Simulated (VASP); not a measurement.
Write the native input for VASP 6.6.1 that does the following.

- Task: single point
- Functional: PBE
- Potentials or basis: VASP PAW PBE potentials, release 64 (La, As, Lu)
- Cutoff: 520 eV
- k mesh: 8 × 8 × 8
- Occupations: fermi-dirac, width 0.02 eV
- Spin: no spin polarisation
- Dipole correction: no
- Further INCAR settings: ALGO = Normal; EDIFF = 1e-06; NBANDS = 40

The structure of La2LuAs3 lies in POSCAR:

```
La2LuAs3
1.0
   -2.1856698066      2.1856698066      9.2123400261
    2.1856698066     -2.1856698066      9.2123400261
    2.1856698066      2.1856698066     -9.2123400261
La As Lu
2 3 1
Direct
    0.8350356149      0.8350356149      0.0000000000
    0.1649643851      0.1649643851      0.0000000000
    0.6610971092      0.6610971092      0.0000000000
    0.0000000000      0.0000000000      0.0000000000
    0.3389028908      0.3389028908      0.0000000000
    0.5000000000      0.5000000000      0.0000000000
```

These files were run (other wordings do the same):

INCAR

```
PREC = Accurate
ENCUT = 520
EDIFF = 1E-6
ISMEAR = -1
SIGMA = 0.02
LREAL = F
LASPH = T
NELM = 100
ALGO = Normal
ISIF = 2
LWAVE = F
LCHARG = F
GGA = PE
NBANDS = 40
```

KPOINTS

```
Automatic mesh
0
Gamma
  8 8 8
```

Potentials or basis: VASP PAW PBE potentials, release 64 (La, As, Lu).

Command:

```bash
$ cat potpaw_PBE.64/La/POTCAR potpaw_PBE.64/As/POTCAR potpaw_PBE.64/Lu/POTCAR > POTCAR
$ mpirun -np 1 vasp_std > vasp.out
```

Results of the run:

The pressure is -3.5 GPa and the largest force is 0.084 eV/Å. The band gap on the k mesh is zero (bands 31 and 32 overlap by 0.24 eV).

Caveat: the cell stands under tension; semilocal functionals underestimate gaps, and a narrow one can read as zero; spin-orbit coupling is left out, which moves the levels of the heavy elements.

It took 19 min on 1 thread of Intel(R) Xeon(R) 6975P-C (Granite Rapids), on a shared host, peak memory 1 GiB.
